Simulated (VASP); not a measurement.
**Co: single point with revPBE**

The system is Co.

```
CELL_PARAMETERS angstrom
2.38842 0.00000 0.00000
0.00000 2.38842 0.00000
0.00000 0.00000 2.38842
ATOMIC_POSITIONS crystal
Co 0.00000 0.00000 0.00000
```

This cell differs from its parent crystal: volume scaled by 1.12.

- Program: VASP 6.6.1
- Task: single point
- Functional: revPBE
- Potentials or basis: VASP PAW PBE potentials, release 64 (Co)
- Cutoff: 520 eV
- k mesh: 15 × 15 × 15
- Occupations: fermi-dirac, width 0.1 eV
- Spin: no spin polarisation

```
Pressure : -14.8 GPa
```

Levels at points of the mesh, in eV from the Fermi level:
```
           k point  band 3  band 4  band 5  band 6  band 7  band 8
(0.00, 0.00, 0.00)   -2.96    0.39    0.39    0.39   18.71   18.71
```

Run time: 6.5 s on 1 thread of Intel(R) Xeon(R) 6975P-C (Granite Rapids) (shared host), peak memory 0.12 GiB.

Caveat: the PAW data sets were made with another functional, which shifts forces and pressure a little; the run has no spin polarisation. Spin polarisation is off, so any magnetic state and its effect on volume and gap are missing.
